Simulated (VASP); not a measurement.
# LaHfO (P4/mmm) in VASP: single point with PBE

Aim: the single point of LaHfO with PBE.

Program: VASP 6.6.1. These are calculated values, not measurements. Logs are shortened: lines on timing, memory, paths and dates and some standing lists are left out, and cuts for length are marked.

**1. The cell of the first run**

It takes space group P4/mmm (No. 123, tetragonal). The conventional cell has a = 3.720 Å, b = 3.720 Å, c = 4.300 Å, α = 90.00°, β = 90.00°, γ = 90.00°. La (site symmetry 4/mmm) has 4 O at 2.63 Å and 8 Hf at 3.40 Å within 3.5 Å. Within 2.8 Å of Hf (site symmetry 4/mmm) lie 2 O at 2.15 Å. Within 2.8 Å of O (site symmetry 4/mmm) lie 2 Hf at 2.15 Å and 4 La at 2.63 Å.

The cell was generated, and may not be a known phase.

**2. Single point, PBE**

File INCAR:

```
PREC = Accurate
ENCUT = 600
EDIFF = 1E-6
ISMEAR = 0
SIGMA = 0.1
LREAL = F
LASPH = T
NELM = 200
ALGO = Normal
ISIF = 2
LWAVE = F
LCHARG = F
GGA = PE
NBANDS = 20
GGA_COMPAT = F
LMAXMIX = 6
```

File KPOINTS:

```
regular mesh
0
Gamma
  10 10 8
```

File POSCAR:

```
LaHfO
1.0
    3.7196000551      0.0000000000      0.0000000000
    0.0000000000      3.7196000551      0.0000000000
    0.0000000000      0.0000000000      4.3002551012
La Hf O
1 1 1
Direct
    0.5000000000      0.5000000000      0.5000000000
    0.0000000000      0.0000000000      0.0000000000
    0.0000000000      0.0000000000      0.5000000000
```

Potentials or basis: VASP PAW PBE potentials, release 64 (La, Hf_pv, O).

On the command line:

```bash
$ cat potpaw_PBE.64/La/POTCAR potpaw_PBE.64/Hf_pv/POTCAR potpaw_PBE.64/O/POTCAR > POTCAR
$ mpirun -np 1 vasp_std > vasp.out
```

OUTCAR:

```text
PREC = Accurate
   ENCUT = 600
   EDIFF = 1E-6
   ISMEAR = 0
   LREAL = F
   LASPH = T
   NELM = 200
   ISIF = 2
   GGA = PE

 ion  position               nearest neighbor table
   1  0.500  0.500  0.500-   3 2.63   3 2.63   3 2.63   3 2.63   2 3.40   2 3.40   2 3.40   2 3.40
                             2 3.40   2 3.40   2 3.40   2 3.40
   2  0.000  0.000  0.000-   3 2.15   3 2.15   1 3.40   1 3.40   1 3.40   1 3.40   1 3.40   1 3.40
                             1 3.40   1 3.40
   3  0.000  0.000  0.500-   2 2.15   2 2.15   1 2.63   1 2.63   1 2.63   1 2.63

  LATTYP: Found a simple tetragonal cell.
 ALAT       =     3.7196000551
 C/A-ratio  =     1.1561068495

  Lattice vectors:

 A1 = (   3.7196000551,   0.0000000000,   0.0000000000)
 A2 = (   0.0000000000,   3.7196000551,   0.0000000000)
 A3 = (   0.0000000000,   0.0000000000,   4.3002551012)

Analysis of symmetry for initial positions (statically):
=====================================================================
 Subroutine PRICEL returns:
 Original cell was already a primitive cell.

 Routine SETGRP: Setting up the symmetry group for a
 simple tetragonal supercell.

 Subroutine GETGRP returns: Found 16 space group operations
 (whereof 16 operations were pure point group operations)
 out of a pool of 16 trial point group operations.

The static configuration has the point symmetry D_4h.

Analysis of symmetry for dynamics (positions and initial velocities):
=====================================================================
 Subroutine PRICEL returns:
 Original cell was already a primitive cell.

 Routine SETGRP: Setting up the symmetry group for a
 simple tetragonal supercell.

 Subroutine GETGRP returns: Found 16 space group operations
 (whereof 16 operations were pure point group operations)
 out of a pool of 16 trial point group operations.

The dynamic configuration has the point symmetry D_4h.

 Subroutine INISYM returns: Found 16 space group operations
 (whereof 16 operations are pure point group operations),
 and found     1 'primitive' translations

----------------------------------------------------------------------------------------

                                     Primitive cell

  volume of cell :      59.4959

  direct lattice vectors                    reciprocal lattice vectors
     3.719600055  0.000000000  0.000000000     0.268846109  0.000000000  0.000000000
     0.000000000  3.719600055  0.000000000     0.000000000  0.268846109  0.000000000
     0.000000000  0.000000000  4.300255101     0.000000000  0.000000000  0.232544344

  length of vectors
     3.719600055  3.719600055  4.300255101     0.268846109  0.268846109  0.232544344

  position of ions in fractional coordinates (direct lattice)
     0.500000000  0.500000000  0.500000000
     0.000000000  0.000000000  0.000000000
     0.000000000  0.000000000  0.500000000

  ion indices of the primitive-cell ions
   primitive index   ion index
                 1           1
                 2           2
                 3           3

----------------------------------------------------------------------------------------

 KPOINTS: regular mesh

Automatic generation of k-mesh.
 Grid dimensions read from file:
 generate k-points for:   10   10    8

 Generating k-lattice:

  Cartesian coordinates                     Fractional coordinates (reciprocal lattice)
     0.026884611  0.000000000  0.000000000     0.100000000  0.000000000  0.000000000
     0.000000000  0.026884611  0.000000000     0.000000000  0.100000000  0.000000000
     0.000000000  0.000000000  0.029068043     0.000000000  0.000000000  0.125000000

  Length of vectors
     0.026884611  0.026884611  0.029068043

  Shift w.r.t. Gamma in fractional coordinates (k-lattice)
     0.000000000  0.000000000  0.000000000

 Subroutine IBZKPT returns following result:
 ===========================================

 Found    105 irreducible k-points:

 Following reciprocal coordinates:
            Coordinates               Weight
  0.000000  0.000000  0.000000      1.000000
  0.100000  0.000000  0.000000      4.000000
  0.200000  0.000000  0.000000      4.000000
  0.300000  0.000000  0.000000      4.000000
  0.400000  0.000000  0.000000      4.000000
  0.500000  0.000000  0.000000      2.000000
[... 16 lines left out ...]
  0.100000  0.000000  0.125000      8.000000
  0.200000  0.000000  0.125000      8.000000
 [... further k-points ...]
   k-points           NKPTS =    105   k-points in BZ     NKDIM =    105   number of bands    NBANDS=     20
   number of dos      NEDOS =    301   number of ions     NIONS =      3
   total plane-waves  NPLWV =  32400
   dimension x,y,z NGX =    30 NGY =   30 NGZ =   36
   dimension x,y,z NGXF=    60 NGYF=   60 NGZF=   72
   ions per type =               1   1   1
   NGX,Y,Z   is equivalent  to a cutoff of  13.41, 13.41, 13.92 a.u.
   NGXF,Y,Z  is equivalent  to a cutoff of  26.82, 26.82, 27.83 a.u.
 SYSTEM =  unknown system
   PREC   = accura    normal or accurate (medium, high low for compatibility)
   ISTART =      0    job   : 0-new  1-cont  2-samecut
   ICHARG =      2    charge: 1-file 2-atom 10-const
   ISPIN  =      1    spin polarized calculation?
   LNONCOLLINEAR =      F non collinear calculations
   LSORBIT =      F    spin-orbit coupling
   LASPH  =      T    aspherical Exc in radial PAW
   ENCUT  =  600.0 eV  44.10 Ry    6.64 a.u.   7.43  7.43  8.59*2*pi/ulx,y,z
   NELM   =    200;   NELMIN=  2; NELMDL= -5     # of ELM steps
   EDIFF  = 0.1E-05   stopping-criterion for ELM
   LREAL  =      F    real-space projection
[... 7 lines left out ...]
   TEBEG  =    0.0;   TEEND  =   0.0 temperature during run
   PSTRESS=    0.0 pullay stress
   NELECT =      27.0000    total number of electrons
   NUPDOWN=      -1.0000    fix difference up-down
   EMIN   =  10.00;   EMAX   =-10.00  energy-range for DOS
   EFERMI =   0.00;   METHOD = LEGACY
   ISMEAR =     0;   SIGMA  =   0.10  broadening in eV -4-tet -1-fermi 0-gaus
   EFERMI_NEDOS =   21; number of points for ismear=-14 and -15
   IALGO  =     38    algorithm
   IMIX   =      4    mixing-type and parameters
     AMIX     =   0.40;   BMIX     =  1.00
     AMIX_MAG =   1.60;   BMIX_MAG =  1.00
  volume/ion in A,a.u.               =      19.83       133.83
  Fermi-wavevector in a.u.,A,eV,Ry     =   1.258058  2.377384 21.534061  1.582709
  Thomas-Fermi vector in A             =   2.391686
   LORBIT       =      0    0 simple, 1 ext, 2 COOP (PROOUT), +10 PAW based schemes
   GGA     = PE    functional components
   LHFCALC =     F    Hartree Fock is set to
   AEXX    =    0.0000 exact exchange contribution
   IVDW    =     0    specifies the selected vdW correction
   LEPSILON=     F    determine dielectric tensor
   LRPA    =     F    only Hartree local field effects (RPA)
 non-spin polarized calculation
 Gauss-broadening in eV      SIGMA  =   0.10
  energy-cutoff  :      600.00
  volume of cell :       59.50
 maximum number of plane-waves:      2018
 NGX is ok and might be reduce to    30

 number of electron      26.9999995 magnetization

 Free energy of the ion-electron system (eV)
  ---------------------------------------------------
  ext. energy  EPLUGINS =         0.00000000
  ---------------------------------------------------
  free energy    TOTEN  =       -25.19772808 eV

  energy without entropy =      -25.18586054  energy(sigma->0) =      -25.19179431

 E-fermi :   7.9492     XC(G=0): -10.9064

 val. band max:        7.9485711564   @ k =   0.5000   0.1000   0.1250
 cond. band min:       7.9624899433   @ k =   0.4000   0.0000   0.5000
 fundamental gap:      0.0139187869
 Fermi energy:         7.9491993652

 k-point     1 :       0.0000    0.0000    0.0000
  band No.  band energies     occupation
      1     -24.6617      2.00000
      2     -23.6046      2.00000
      3     -23.2849      2.00000
      4     -23.2849      2.00000
      5     -12.4267      2.00000
      6      -8.2484      2.00000
[... 12 lines left out ...]
     19      10.2888      0.00000
     20      10.2959      0.00000

 k-point     2 :       0.1000    0.0000    0.0000
  band No.  band energies     occupation
      1     -24.6548      2.00000
      2     -23.6036      2.00000
      3     -23.2888      2.00000
      4     -23.2842      2.00000
      5     -12.4924      2.00000
      6      -8.2314      2.00000
[... 12 lines left out ...]
     19      10.1501      0.00000
     20      10.3545      0.00000

 k-point     3 :       0.2000    0.0000    0.0000
  band No.  band energies     occupation
      1     -24.6369      2.00000
      2     -23.6011      2.00000
      3     -23.2986      2.00000
      4     -23.2822      2.00000
      5     -12.6601      2.00000
      6      -8.2125      2.00000
[... 12 lines left out ...]
     19      10.3355      0.00000
     20      10.4714      0.00000

 k-point     4 :       0.3000    0.0000    0.0000
  band No.  band energies     occupation
      1     -24.6152      2.00000
      2     -23.5980      2.00000
      3     -23.3098      2.00000
      4     -23.2798      2.00000
      5     -12.8593      2.00000
      6      -8.1908      2.00000
[... 12 lines left out ...]
     19      10.4239      0.00000
     20      10.4786      0.00000

 k-point     5 :       0.4000    0.0000    0.0000
  band No.  band energies     occupation
      1     -24.5980      2.00000
      2     -23.5954      2.00000
      3     -23.3180      2.00000
      4     -23.2778      2.00000
      5     -13.0150      2.00000
      6      -8.1730      2.00000
[... 12 lines left out ...]
     19      10.4697      0.00000
     20      10.4841      0.00000

 k-point     6 :       0.5000    0.0000    0.0000
  band No.  band energies     occupation
      1     -24.5915      2.00000
      2     -23.5945      2.00000
      3     -23.3209      2.00000
      4     -23.2771      2.00000
      5     -13.0733      2.00000
      6      -8.1662      2.00000
[... 12 lines left out ...]
     19      10.3822      0.00000
     20      10.4703      0.00000

 k-point     7 :       0.1000    0.1000    0.0000
  band No.  band energies     occupation
      1     -24.6476      2.00000
      2     -23.6027      2.00000
      3     -23.2919      2.00000
      4     -23.2849      2.00000
      5     -12.5443      2.00000
      6      -8.3346      2.00000
[... 12 lines left out ...]
     19      10.2221      0.00000
     20      10.3448      0.00000
[... 277 lines left out ...]
 k-point    20 :       0.5000    0.4000    0.0000
  band No.  band energies     occupation
      1     -24.4841      2.00000
      2     -23.5871      2.00000
      3     -23.3545      2.00000
      4     -23.3508      2.00000
      5     -12.6048      2.00000
      6      -8.9789      2.00000
[... 12 lines left out ...]
     19      10.2090      0.00000
     20      10.3526      0.00000

 k-point    21 :       0.5000    0.5000    0.0000
  band No.  band energies     occupation
      1     -24.4721      2.00000
      2     -23.5863      2.00000
      3     -23.3585      2.00000
      4     -23.3585      2.00000
      5     -12.5434      2.00000
      6      -9.0639      2.00000
[... 12 lines left out ...]
     19      10.1542      0.00000
     20      10.3595      0.00000

 k-point    22 :       0.0000    0.0000    0.1250
  band No.  band energies     occupation
      1     -24.6730      2.00000
      2     -23.6046      2.00000
      3     -23.2843      2.00000
      4     -23.2843      2.00000
      5     -12.3314      2.00000
      6      -8.2900      2.00000
[... 12 lines left out ...]
     19      10.2914      0.00000
     20      10.2956      0.00000

 k-point    23 :       0.1000    0.0000    0.1250
  band No.  band energies     occupation
      1     -24.6646      2.00000
      2     -23.6054      2.00000
      3     -23.2887      2.00000
      4     -23.2836      2.00000
      5     -12.3976      2.00000
      6      -8.2811      2.00000
[... 12 lines left out ...]
     19      10.2111      0.00000
     20      10.3304      0.00000

 k-point    24 :       0.2000    0.0000    0.1250
  band No.  band energies     occupation
      1     -24.6424      2.00000
      2     -23.6074      2.00000
      3     -23.2998      2.00000
      4     -23.2817      2.00000
      5     -12.5661      2.00000
      6      -8.2575      2.00000
[... 12 lines left out ...]
     19      10.2792      0.00000
     20      10.4118      0.00000

 [... further k-points ...]
[... 5 lines left out ...]
  --------------------------------------------------------------------------------------
  -------------------------------------------------------------------------------------
  Total       -0.1245047     -0.1245047     -0.5607640      0.0000000      0.0000000      0.0000000
  in kB       -3.3528146     -3.3528146    -15.1009392      0.0000000      0.0000000      0.0000000
  external PRESSURE =      -7.2688561 kB  Pullay stress =       0.0000000 kB

 VOLUME and BASIS-vectors are now :
 -----------------------------------------------------------------------------
  energy-cutoff  :      600.00
  volume of cell :       59.50
      direct lattice vectors                 reciprocal lattice vectors
     3.719600055  0.000000000  0.000000000     0.268846109  0.000000000  0.000000000
     0.000000000  3.719600055  0.000000000     0.000000000  0.268846109  0.000000000
     0.000000000  0.000000000  4.300255101     0.000000000  0.000000000  0.232544344

 POSITION                                       TOTAL-FORCE (eV/Angst)
 -----------------------------------------------------------------------------------
      1.85980      1.85980      2.15013         0.000000      0.000000      0.000000
      0.00000      0.00000      0.00000         0.000000      0.000000      0.000000
      0.00000      0.00000      2.15013         0.000000      0.000000      0.000000
 -----------------------------------------------------------------------------------
    total drift:                                0.000000     -0.000000      0.000000

  FREE ENERGIE OF THE ION-ELECTRON SYSTEM (eV)
  ---------------------------------------------------
  free  energy   TOTEN  =       -25.1977280774 eV

  energy  without entropy=      -25.1858605413  energy(sigma->0) =      -25.19179431
```

Wall time 2.3 min (1 thread of Intel Xeon (Emerald Rapids), shared host); peak memory 0.34 GiB.

Results:

```
Free energy            : -25.1977 eV
Pressure               : -0.7 GPa
Band gap on the k mesh : zero (an odd number of electrons rules out a gap without spin polarisation)
```

Stress tensor (GPa, compression positive):
```
-0.34  0.00  0.00
 0.00 -0.34  0.00
 0.00  0.00 -1.51
```

Caveat: spin-orbit coupling is left out, which moves the levels of the heavy elements.
